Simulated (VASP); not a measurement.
Input of a VASP 6.6.1 run:

POSCAR

```
SiC
1.0
    3.0149994142      0.0000000000      0.0000000000
   -1.5074997071      2.6110660851      0.0000000000
    0.0000000000      0.0000000000      9.8693276909
Si C
4 4
Direct
    0.6666666667      0.3333333333      0.9378326366
    0.3333333333      0.6666666667      0.4378326366
    0.0000000000      0.0000000000      0.6879166719
    0.0000000000      0.0000000000      0.1879166719
    0.6666666667      0.3333333333      0.7497966996
    0.3333333333      0.6666666667      0.2497966996
    0.0000000000      0.0000000000      0.5004529919
    0.0000000000      0.0000000000      0.0004529919
```

File INCAR.step1:

```
ALGO = Normal
EDIFF = 1E-4
ENCUT = 600
GGA = PE
ISMEAR = 0
LASPH = True
LCHARG = False
LREAL = False
LWAVE = True
NELM = 100
PREC = Accurate
SIGMA = 0.02
```

File INCAR.step2:

```
ALGO = Normal
EDIFF = 1E-7
EDIFFG = -0.01
ENCUT = 600
IBRION = 2
ISIF = 4
ISMEAR = 0
ISTART = 1
LASPH = True
LCHARG = False
LMIXTAU = True
LREAL = False
LWAVE = False
METAGGA = R2SCAN
NELM = 100
NSW = 50
PREC = Accurate
SIGMA = 0.02
```

The input KPOINTS:

```
k-points
0
Gamma
  12 12 4
```

Potentials or basis: VASP PAW PBE potentials, release 64 (Si, C).

Launch:

```sh
$ cat potpaw_PBE.64/Si/POTCAR potpaw_PBE.64/C/POTCAR > POTCAR
$ cp INCAR.step1 INCAR
$ mpirun -np 1 vasp_std > vasp.out
$ cp INCAR.step2 INCAR
$ mpirun -np 1 vasp_std > vasp.out
```

Estimate the band gap on the k mesh.

2.64 eV (least direct gap 3.83 eV).

Forces in eV/Å, atoms in the order of the input:
```
Si   0.000  0.000  0.000
Si   0.000  0.000  0.000
Si   0.000  0.000  0.003
Si   0.000  0.000  0.003
C    0.000  0.000  0.000
C    0.000  0.000  0.000
C    0.000  0.000 -0.002
C    0.000  0.000 -0.002
```

Caveat: the PAW data sets were made with another functional, which shifts forces and pressure a little. A k mesh can miss the band edges.

Timing: the r2SCAN cell relaxation behind this (8 atoms in its input) took 5.1 min of wall time on one MPI rank of Intel Xeon 6975P-C (Granite Rapids). The host was shared, so the time is rough.
